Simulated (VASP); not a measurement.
# NaH13O7 in VASP: notebook, part 2 of 2

VASP 6.6.1.

## (5) Single point, PBEsol

INCAR

```
SYSTEM = NaH13O7
  PREC = Accurate
  ENCUT = 520
  EDIFF = 1E-6
  ISMEAR = -1
  SIGMA = 0.05
  LREAL = .FALSE.
  LASPH = .TRUE.
  NELM = 120
  ALGO = Normal
  ISIF = 2
  LWAVE = .FALSE.
  LCHARG = .FALSE.
  GGA = PS
  NBANDS = 47
  GGA_COMPAT = .FALSE.
```

KPOINTS

```
regular mesh
0
G
  1 1 1
  0 0 0
```

POSCAR

```
NaH13O7
1.0
    6.6282230000      0.0000000000      0.0000000000
    0.0000000000      6.6282230000      0.0000000000
    0.0000000000      0.0000000000      6.6282230000
O H Na
7 13 1
Direct
    0.4059760814      0.4677875201      0.4014801554
    0.1910617672      0.7434571830      0.7605658410
    0.3248683697     -0.0872330337      0.3281422487
    0.7879487458      0.4048143824      0.2593757030
    0.6831997053     -0.0403124638      0.0948821426
    0.3642605265      0.3326080007      0.7815820319
    1.0044622820      0.7084402562      0.2441981810
    0.3544539766      0.6145236815      0.4207462543
    0.5619153127      0.4781372021      0.3614090836
    0.1124132365      0.7343295481      0.6351023495
    0.1595902854      0.8812316665      0.8118012927
    0.3400308046      0.0072568470      0.4317597643
    0.1780115123     -0.1343648215      0.2946792828
    0.8347335327      0.3266033747      0.3722566365
    0.8932710924      0.5774398357      0.2699667769
    0.5542812908     -0.0492137938      0.1766989433
    0.7334846761      0.0914573936      0.1519864374
    0.3769486935      0.4121466643      0.6523920514
    0.4916249800      0.2717017819      0.8120577717
    0.9089917464      0.8013912628      0.1778455553
    0.2581234820      0.5505246278      0.0396637228
```

Started as:

```bash
$ cat potpaw_PBE.64/O/POTCAR potpaw_PBE.64/H/POTCAR potpaw_PBE.64/Na_pv/POTCAR > POTCAR
$ mpirun -np 1 vasp_gam > vasp.out
```

Wall time 20 s (1 thread of Intel Xeon 8481C, shared host); peak memory 0.33 GiB.

The run converged. Its results:

| Quantity | Value |
| --- | --- |
| Free energy | -101.7319 eV |
| Pressure | -1.8 GPa |
| Largest force | 2.866 eV/Å |

Forces on the atoms (eV/Å):
```
O    0.433  2.392  0.033
O   -0.494  1.111  0.052
O   -0.353 -1.883 -2.132
O   -0.656  0.841 -0.031
O   -0.329  1.193  1.162
O   -0.980  0.485  0.118
O   -0.081  0.314 -0.025
H    1.060 -1.641 -0.403
H   -0.981 -0.473  0.007
H    0.097 -0.071  0.211
H    0.219 -0.784 -0.373
H   -0.301  1.438  1.536
H    0.693  0.083  0.679
H    0.293 -0.301  0.566
H    0.349 -0.844 -0.264
H    0.403 -0.436 -0.516
H   -0.077 -0.370 -0.677
H    0.359 -0.634 -0.057
H    0.786 -0.333  0.008
H   -0.336  0.195 -0.088
Na  -0.103 -0.282  0.192
```

Stress tensor (GPa, compression positive):
```
-2.52 -0.16  0.50
-0.16 -2.24 -0.64
 0.50 -0.64 -0.70
```

Levels at points of the mesh, in eV from the Fermi level:
```tsv
k point	band 29	band 30	band 31	band 32	band 33	band 34
(0.00, 0.00, 0.00)	-2.10	-1.38	-1.22	2.34	5.34	5.74
```

Caveat: the k points lie up to 0.95 Å⁻¹ apart, too coarse for converged energies, forces and pressures; the atoms stand as in a frame of molecular dynamics; the PAW data sets were made with another functional, which shifts forces and pressure a little.

## (6) Single point, PBEsol

INCAR

```
SYSTEM = NaH13O7
PREC = Accurate
ENCUT = 520
EDIFF = 1E-6
ISMEAR = -1
SIGMA = 0.05
LREAL = .False.
LASPH = .True.
NELM = 120
ALGO = Normal
ISIF = 2
LWAVE = .False.
LCHARG = .False.
GGA = PS
NBANDS = 47
GGA_COMPAT = .False.
```

KPOINTS

```
Automatic mesh
0
Gamma
  1 1 1
  0 0 0
```

POSCAR

```
NaH13O7
1.0
    6.6282230000      0.0000000000      0.0000000000
    0.0000000000      6.6282230000      0.0000000000
    0.0000000000      0.0000000000      6.6282230000
O H Na
7 13 1
Direct
    0.4854694841      0.5913349626      0.3298923407
    0.0917138726      0.7433515740      0.7070824262
    0.2970932028     -0.0779394417      0.1798973873
    0.8278085997      0.3922167374      0.3957470954
    0.6980000522      0.0379739788      0.0760384797
    0.3398044996      0.3086347578      0.7610938859
    1.0255991689      0.6735892863      0.2943775428
    0.4276259263      0.6864584972      0.4302058033
    0.6077647056      0.5267022549      0.3798906585
    0.0540567208      0.7073841662      0.5736379117
   -0.0205937549      0.8122237287      0.7744760549
    0.2504140250      0.0561085528      0.1985901802
    0.1854644903     -0.1836238763      0.2305746201
    0.8662502755      0.3503653996      0.5273962569
    0.9426810172      0.4958342530      0.3648036585
    0.5795520157     -0.0118131210      0.1547322714
    0.7288680541      0.1583682384      0.1491048204
    0.2754433579      0.3137643377      0.6291731585
    0.3873285494      0.1717051463      0.7911622768
    0.9080412654      0.7350989851      0.2296995741
    0.2747795299      0.5644197547      0.0404331598
```

Potentials or basis: VASP PAW PBE potentials, release 64 (O, H, Na_pv).

Started as:

```bash
$ cat potpaw_PBE.64/O/POTCAR potpaw_PBE.64/H/POTCAR potpaw_PBE.64/Na_pv/POTCAR > POTCAR
$ mpirun -np 1 vasp_gam > vasp.out
```

It took 38 s on 1 thread of Intel Xeon 8481C, shared host; peak memory 0.32 GiB.

It converged, with:

```
Free energy   : -101.5127 eV
Pressure      : 0.2 GPa
Largest force : 2.663 eV/Å
```

Forces in eV/Å, atoms in the order of the input:
```
O   -1.484  0.648 -0.035
O    0.667  0.415  2.544
O    0.535 -1.463 -0.186
O   -0.402 -0.611 -0.479
O   -0.807 -0.971 -0.055
O    0.050  0.219  0.655
O    1.035  0.545 -0.544
H    0.587 -0.606 -0.638
H    0.955 -0.526  0.510
H   -0.777 -0.102 -2.088
H    0.225 -0.151 -0.441
H   -0.779  0.909  0.161
H   -0.156  0.841  0.368
H   -0.159 -0.748  1.303
H   -0.366  0.641 -0.780
H    0.073 -0.286 -0.598
H    0.698  1.143  0.635
H    0.204 -0.267  0.061
H   -0.172  0.187 -0.321
H    0.021  0.078  0.188
Na   0.052  0.105 -0.261
```

Stress tensor (GPa, compression positive):
```
-0.06  0.46  0.53
 0.46  0.89 -0.54
 0.53 -0.54 -0.18
```

Levels at points of the mesh, in eV from the Fermi level:
```
           k point  band 28  band 29  band 30  band 31  band 32  band 33  band 34  band 35
(0.00, 0.00, 0.00)    -1.80    -1.78    -1.41    -1.20     2.51     5.31     5.86     5.94
```

Caveat: the k points lie up to 0.95 Å⁻¹ apart, too coarse for converged energies, forces and pressures; the PAW data sets were made with another functional, which shifts forces and pressure a little.

## (7) Overview

| cell | pressure (GPa) | largest force (eV/Å) |
| --- | --- | --- |
| as given, atomic positions A | 0.0 | 4.25 |
| as given, atomic positions B | -2.0 | 1.56 |
| as given, atomic positions C | -1.1 | 3.98 |
| as given, atomic positions D | -1.8 | 2.87 |
| as given, atomic positions E | 0.2 | 2.66 |

Alike in all rows: task single point; level PBEsol; potentials or basis VASP PAW PBE potentials, release 64 (O, H, Na_pv); no spin polarisation; k mesh 1 × 1 × 1; cutoff (eV) 520; smearing fermi-dirac 0.05 eV.

Caveats: all runs use coarse meshes; the PAW data sets were made with another functional, which shifts forces and pressure a little; the atoms stand as in a frame of molecular dynamics (at least some runs).

Total energies depend on the potentials used, so only differences within one code and one set of settings carry meaning.
